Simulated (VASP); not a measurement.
# Mo (Cmme) in VASP: single point with PBE

Aim: the single point of Mo with PBE.

All numbers are computed with VASP 6.6.1; they aren't measurements. Logs are shortened: lines on timing, memory, paths and dates and some standing lists are left out, and cuts for length are marked.

## 1. The cell of the first run

Symmetry: Cmme, No. 67, orthorhombic system. The conventional cell has a = 3.160 Å, b = 4.470 Å, c = 10.939 Å, α = 90.00°, β = 90.00°, γ = 90.00°. Within 3.6 Å of Mo (site symmetry mm2) lie 10 Mo at 2.74 to 3.16 Å. Within 3.6 Å of Mo (site symmetry mm2) lie 14 Mo at 2.74 to 3.16 Å.

## 2. Single point, PBE (the distance across one plane changed)

The input, INCAR:

```
SYSTEM = Mo
ALGO = Fast ; EDIFF = 1E-6
ENCUT = 520 ; GGA = PE
ISIF = 2 ; ISMEAR = 0
LASPH = .TRUE. ; LCHARG = .TRUE.
LELF = .TRUE. ; LREAL = .FALSE.
LVHAR = .TRUE. ; LWAVE = .FALSE.
NBANDS = 36 ; NELM = 100
PREC = Accurate ; SIGMA = 0.15
```

The input, KPOINTS:

```
k-points
0
G
  23 23 7
  0 0 0
```

The input, POSCAR:

```
Mo
1.0
   -1.5802194352      1.5802194352     -1.5802194352
   -1.5802194352     -1.5802194352      1.5802194352
    0.0000000000      7.7350913030      7.7350913030
Mo
4
Direct
    0.0000000000      0.0000000000      0.7150229786
    0.5000000000      0.5000000000      0.1021461398
    0.0000000000      0.0000000000      0.3064384194
    0.5000000000      0.5000000000      0.5107306990
```

Potentials or basis: VASP PAW PBE potentials, release 64 (Mo_sv).

Launch:

```console
$ cat potpaw_PBE.64/Mo_sv/POTCAR > POTCAR
$ mpirun -np 1 vasp_std > vasp.out
```

OUTCAR:

```text
SYSTEM = Mo
   EDIFF = 1E-6
   ENCUT = 520
   GGA = PE
   ISIF = 2
   ISMEAR = 0
   LASPH = .TRUE.
   LREAL = .FALSE.
   NELM = 100
   PREC = Accurate

 ion  position               nearest neighbor table
   1  0.000  0.000  0.715-   4 2.74   4 2.74   4 3.16   4 3.16
   2  0.500  0.500  0.102-   3 2.74   3 2.74   3 3.16   3 3.16
   3  0.000  0.000  0.306-   4 2.74   4 2.74   2 2.74   2 2.74   4 3.16   4 3.16   2 3.16   2 3.16

   4  0.500  0.500  0.511-   1 2.74   3 2.74   1 2.74   3 2.74   1 3.16   3 3.16   1 3.16   3 3.16

  LATTYP: Found a base centered orthorhombic cell.
 ALAT       =     3.1604388704
 B/A-ratio  =     1.4142135624
 C/A-ratio  =     3.4612506286

  Lattice vectors:

 A1 = (  -1.5802194352,   1.5802194352,  -1.5802194352)
 A2 = (  -1.5802194352,  -1.5802194352,   1.5802194352)
 A3 = (   0.0000000000,   7.7350913030,   7.7350913030)

Analysis of symmetry for initial positions (statically):
=====================================================================
 Subroutine PRICEL returns:
 Original cell was already a primitive cell.

 Routine SETGRP: Setting up the symmetry group for a
 base centered orthorhombic supercell.

 Subroutine GETGRP returns: Found  8 space group operations
 (whereof  4 operations were pure point group operations)
 out of a pool of  8 trial point group operations.

The static configuration has the point symmetry C_2v.
 The point group associated with its full space group is D_2h.

Analysis of symmetry for dynamics (positions and initial velocities):
=====================================================================
 Subroutine PRICEL returns:
 Original cell was already a primitive cell.

 Routine SETGRP: Setting up the symmetry group for a
 base centered orthorhombic supercell.

 Subroutine GETGRP returns: Found  8 space group operations
 (whereof  4 operations were pure point group operations)
 out of a pool of  8 trial point group operations.

The dynamic configuration has the point symmetry C_2v.
 The point group associated with its full space group is D_2h.

 Subroutine INISYM returns: Found  8 space group operations
 (whereof  4 operations are pure point group operations),
 and found     1 'primitive' translations

----------------------------------------------------------------------------------------

                                     Primitive cell

  volume of cell :      77.2610

  direct lattice vectors                    reciprocal lattice vectors
    -1.580219435  1.580219435 -1.580219435    -0.316411752  0.158205876 -0.158205876
    -1.580219435 -1.580219435  1.580219435    -0.316411752 -0.158205876  0.158205876
     0.000000000  7.735091303  7.735091303     0.000000000  0.064640478  0.064640478

  length of vectors
     2.737020349  2.737020349 10.939071027     0.387523670  0.387523670  0.091415441

  position of ions in fractional coordinates (direct lattice)
     0.000000000  0.000000000  0.715022979
     0.500000000  0.500000000  0.102146140
     0.000000000  0.000000000  0.306438419
     0.500000000  0.500000000  0.510730699

  ion indices of the primitive-cell ions
   primitive index   ion index
                 1           1
                 2           2
                 3           3
                 4           4

----------------------------------------------------------------------------------------

 KPOINTS: k-points

Automatic generation of k-mesh.
 Grid dimensions read from file:
 generate k-points for:   23   23    7

 Generating k-lattice:

  Cartesian coordinates                     Fractional coordinates (reciprocal lattice)
    -0.013757033  0.006878516 -0.006878516     0.043478261  0.000000000  0.000000000
    -0.013757033 -0.006878516  0.006878516     0.000000000  0.043478261  0.000000000
     0.000000000  0.009234354  0.009234354     0.000000000  0.000000000  0.142857143

  Length of vectors
     0.016848855  0.016848855  0.013059349

  Shift w.r.t. Gamma in fractional coordinates (k-lattice)
     0.000000000  0.000000000  0.000000000

 Subroutine IBZKPT returns following result:
 ===========================================

 Found    576 irreducible k-points:

 Following reciprocal coordinates:
            Coordinates               Weight
  0.000000  0.000000  0.000000      1.000000
  0.043478  0.000000  0.000000      4.000000
  0.086957  0.000000  0.000000      4.000000
  0.130435  0.000000  0.000000      4.000000
  0.173913  0.000000  0.000000      4.000000
  0.217391  0.000000  0.000000      4.000000
[... 16 lines left out ...]
  0.478261  0.043478  0.000000      4.000000
 -0.478261  0.043478  0.000000      4.000000
 [... further k-points ...]
   k-points           NKPTS =    576   k-points in BZ     NKDIM =    576   number of bands    NBANDS=     36
   number of dos      NEDOS =    301   number of ions     NIONS =      4
   total plane-waves  NPLWV =  33600
   dimension x,y,z NGX =    20 NGY =   20 NGZ =   84
   dimension x,y,z NGXF=    40 NGYF=   40 NGZF=  168
   ions per type =               4
   NGX,Y,Z   is equivalent  to a cutoff of  12.15, 12.15, 12.77 a.u.
   NGXF,Y,Z  is equivalent  to a cutoff of  24.30, 24.30, 25.53 a.u.
 SYSTEM =  Mo
   PREC   = accura    normal or accurate (medium, high low for compatibility)
   ISTART =      0    job   : 0-new  1-cont  2-samecut
   ICHARG =      2    charge: 1-file 2-atom 10-const
   ISPIN  =      1    spin polarized calculation?
   LNONCOLLINEAR =      F non collinear calculations
   LSORBIT =      F    spin-orbit coupling
   LASPH  =      T    aspherical Exc in radial PAW
   ENCUT  =  520.0 eV  38.22 Ry    6.18 a.u.   5.09  5.09 20.34*2*pi/ulx,y,z
   NELM   =    100;   NELMIN=  2; NELMDL= -5     # of ELM steps
   EDIFF  = 0.1E-05   stopping-criterion for ELM
   LREAL  =      F    real-space projection
   EDIFFG = 0.1E-04   stopping-criterion for IOM
   NSW    =      0    number of steps for IOM
   IBRION =     -1    ionic relax: 0-MD 1-quasi-New 2-CG
   NFREE  =      0    steps in history (QN), initial steepest desc. (CG)
   ISIF   =      2    stress and relaxation
   ISYM   =      2    0-nonsym 1-usesym 2-fastsym
   POTIM  = 0.5000    time-step for ionic-motion
   TEBEG  =    0.0;   TEEND  =   0.0 temperature during run
   PSTRESS=    0.0 pullay stress
   NELECT =      56.0000    total number of electrons
   NUPDOWN=      -1.0000    fix difference up-down
   EMIN   =  10.00;   EMAX   =-10.00  energy-range for DOS
   EFERMI =   0.00;   METHOD = LEGACY
   ISMEAR =     0;   SIGMA  =   0.15  broadening in eV -4-tet -1-fermi 0-gaus
   EFERMI_NEDOS =   21; number of points for ismear=-14 and -15
   IALGO  =     68    algorithm
   IMIX   =      4    mixing-type and parameters
     AMIX     =   0.40;   BMIX     =  1.00
     AMIX_MAG =   1.60;   BMIX_MAG =  1.00
  volume/ion in A,a.u.               =      19.32       130.35
  Fermi-wavevector in a.u.,A,eV,Ry     =   1.470565  2.778964 29.423417  2.162560
  Thomas-Fermi vector in A             =   2.585806
   LORBIT       =      0    0 simple, 1 ext, 2 COOP (PROOUT), +10 PAW based schemes
   GGA     = PE    functional components
   LHFCALC =     F    Hartree Fock is set to
   AEXX    =    0.0000 exact exchange contribution
   IVDW    =     0    specifies the selected vdW correction
   LEPSILON=     F    determine dielectric tensor
   LRPA    =     F    only Hartree local field effects (RPA)
 non-spin polarized calculation
 RMM-DIIS sequential band-by-band and
 Gauss-broadening in eV      SIGMA  =   0.15
  energy-cutoff  :      520.00
  volume of cell :       77.26
 maximum number of plane-waves:      2116
   NGX = 11   NGY = 11   NGZ = 41

 number of electron      55.9999990 magnetization

 Free energy of the ion-electron system (eV)
  ---------------------------------------------------
  ext. energy  EPLUGINS =         0.00000000
  ---------------------------------------------------
  free energy    TOTEN  =       -41.56940896 eV

  energy without entropy =      -41.53287363  energy(sigma->0) =      -41.55114129

 E-fermi :   9.4694     XC(G=0): -11.9086

 val. band max:        9.4689838156   @ k =  -0.3043   0.3043   0.0000
 cond. band min:       9.4712353049   @ k =  -0.3913   0.3043   0.0000
 fundamental gap:      0.0022514892
 Fermi energy:         9.4694354013

 k-point     1 :       0.0000    0.0000    0.0000
  band No.  band energies     occupation
      1     -51.8577      2.00000
      2     -51.7467      2.00000
      3     -51.6090      2.00000
      4     -51.5925      2.00000
      5     -26.3749      2.00000
      6     -26.0176      2.00000
[... 28 lines left out ...]
     35      11.0917      0.00000
     36      11.2947      0.00000

 k-point     2 :       0.0435    0.0000    0.0000
  band No.  band energies     occupation
      1     -51.8545      2.00000
      2     -51.7443      2.00000
      3     -51.6070      2.00000
      4     -51.5908      2.00000
      5     -26.3688      2.00000
      6     -26.0179      2.00000
[... 28 lines left out ...]
     35      11.1218      0.00000
     36      11.3448      0.00000

 k-point     3 :       0.0870    0.0000    0.0000
  band No.  band energies     occupation
      1     -51.8452      2.00000
      2     -51.7374      2.00000
      3     -51.6010      2.00000
      4     -51.5858      2.00000
      5     -26.3508      2.00000
      6     -26.0198      2.00000
[... 28 lines left out ...]
     35      11.1508      0.00000
     36      11.2992      0.00000
[... 742 lines left out ...]
 k-point    23 :       0.4783    0.0435    0.0000
  band No.  band energies     occupation
      1     -51.6491      2.00000
      2     -51.6458      2.00000
      3     -51.4990      2.00000
      4     -51.4990      2.00000
      5     -26.4492      2.00000
      6     -26.4485      2.00000
[... 28 lines left out ...]
     35      12.2103      0.00000
     36      12.2345      0.00000

 k-point    24 :      -0.4783    0.0435    0.0000
  band No.  band energies     occupation
      1     -51.6593      2.00000
      2     -51.6385      2.00000
      3     -51.4991      2.00000
      4     -51.4990      2.00000
      5     -26.4494      2.00000
      6     -26.4362      2.00000
[... 28 lines left out ...]
     35      12.2248      0.00000
     36      12.3274      0.00000

 [... further k-points ...]

------------------------ aborting loop because EDIFF is reached ----------------------------------------

  FORCE on cell =-STRESS in cart. coord.  units (eV):
  Direction    XX          YY          ZZ          XY          YZ          ZX
  --------------------------------------------------------------------------------------
  -------------------------------------------------------------------------------------
  Total       -4.0003293     -4.2481999     -4.2481999      0.0000000     -0.2703011      0.0000000
  in kB      -82.9556726    -88.0958187    -88.0958187      0.0000000     -5.6052904      0.0000000
  external PRESSURE =     -86.3824366 kB  Pullay stress =       0.0000000 kB

 VOLUME and BASIS-vectors are now :
 -----------------------------------------------------------------------------
  energy-cutoff  :      520.00
  volume of cell :       77.26
      direct lattice vectors                 reciprocal lattice vectors
    -1.580219435  1.580219435 -1.580219435    -0.316411752  0.158205876 -0.158205876
    -1.580219435 -1.580219435  1.580219435    -0.316411752 -0.158205876  0.158205876
     0.000000000  7.735091303  7.735091303     0.000000000  0.064640478  0.064640478

 POSITION                                       TOTAL-FORCE (eV/Angst)
 -----------------------------------------------------------------------------------
      0.00000      5.53077      5.53077         0.000000     -0.024936     -0.024936
     -1.58022      0.79011      0.79011         0.000000      0.024936      0.024936
      0.00000      2.37033      2.37033        -0.000000     -0.373617     -0.373617
     -1.58022      3.95055      3.95055         0.000000      0.373617      0.373617
 -----------------------------------------------------------------------------------
    total drift:                               -0.000000     -0.000028     -0.000028

  FREE ENERGIE OF THE ION-ELECTRON SYSTEM (eV)
  ---------------------------------------------------
  free  energy   TOTEN  =       -41.5694089625 eV

  energy  without entropy=      -41.5328736259  energy(sigma->0) =      -41.55114129
```

Run time: 32 min. Hardware: 1 thread of Oxide Virtual Turin-like, shared host; peak memory 1 GiB.

What came out:

- Free energy: -41.5694 eV
- Pressure: -8.6 GPa
- Largest force: 0.528 eV/Å
- Band gap on the k mesh: zero (bands 28 and 29 overlap by 2.23 eV)

Forces in eV/Å, atoms in the order of the input:
```
Mo   0.000 -0.025 -0.025
Mo   0.000  0.025  0.025
Mo   0.000 -0.374 -0.374
Mo   0.000  0.374  0.374
```

Stress tensor (GPa, compression positive):
```
-8.30  0.00  0.00
 0.00 -8.81 -0.56
 0.00 -0.56 -8.81
```

Caveat: the cell differs from its parent crystal (the distance across one plane changed); the cell stands under tension.
